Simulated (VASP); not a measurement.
B5As2:

```
B As
1.0
     0.00000    4.18315    4.18315
     4.18315    0.00000    4.18315
     4.18315    4.18315    0.00000
B As
10 4
Direct
  0.75000 0.75000 0.75000
  0.50000 0.50000 0.50000
  0.87550 0.87550 0.87550
  0.87650 0.37450 0.37450
  0.87550 0.87550 0.37350
  0.37450 0.87650 0.37450
  0.37350 0.87550 0.87550
  0.37450 0.37450 0.37450
  0.87550 0.37350 0.87550
  0.37450 0.37450 0.87650
  0.12500 0.12500 0.12500
  0.62500 0.12500 0.12500
  0.12500 0.12500 0.62500
  0.12500 0.62500 0.12500
```

The cell was generated, and may not be a known phase.

* Program: VASP 6.6.1
* Task: relaxation of cell and atoms
* Functional: PBE
* Potentials or basis: VASP PAW PBE potentials, release 64 (B, As)
* Cutoff: 500 eV
* k mesh: 4 × 4 × 4
* Occupations: gaussian, width 0.1 eV
* Spin: no spin polarisation

At the start: pressure 15.7 GPa; volume 10.46 Å³/atom.

Q: Where does the relaxation end?

A: Over 5 steps the energy falls by 119.0 meV/atom and the volume is 11.23 Å³/atom (+7.4 %); space group Fd-3m (No. 227, to 0.1 Å) before and after.

Step by step:
```csv
step,energy change (eV),largest force (eV/Å),pressure (GPa),volume (Å³)
1,0.0000,2.4681,15.74,146.40
2,-1.3299,0.1149,-8.44,169.26
3,-1.5010,0.5669,-3.90,162.69
4,-1.6614,0.1179,-0.58,158.14
5,-1.6662,0.0138,0.19,157.24
```

Final structure:
```
CELL_PARAMETERS angstrom
0.00000 4.28390 4.28390
4.28390 0.00000 4.28390
4.28390 4.28390 0.00000
ATOMIC_POSITIONS crystal
B 0.75000 0.75000 0.75000
B 0.50000 0.50000 0.50000
B 0.86671 0.86671 0.86671
B 0.85014 0.38329 0.38329
B 0.86671 0.86671 0.39986
B 0.38329 0.85014 0.38329
B 0.39986 0.86671 0.86671
B 0.38329 0.38329 0.38329
B 0.86671 0.39986 0.86671
B 0.38329 0.38329 0.85014
As 0.12500 0.12500 0.12500
As 0.62500 0.12500 0.12500
As 0.12500 0.12500 0.62500
As 0.12500 0.62500 0.12500
```

The PBE cell relaxation behind this (14 atoms in its input) took 7 min of wall time on one MPI rank of Intel Xeon (Emerald Rapids). The command was `mpirun -np 1 vasp_std > vasp.out`. The host was shared with other jobs.
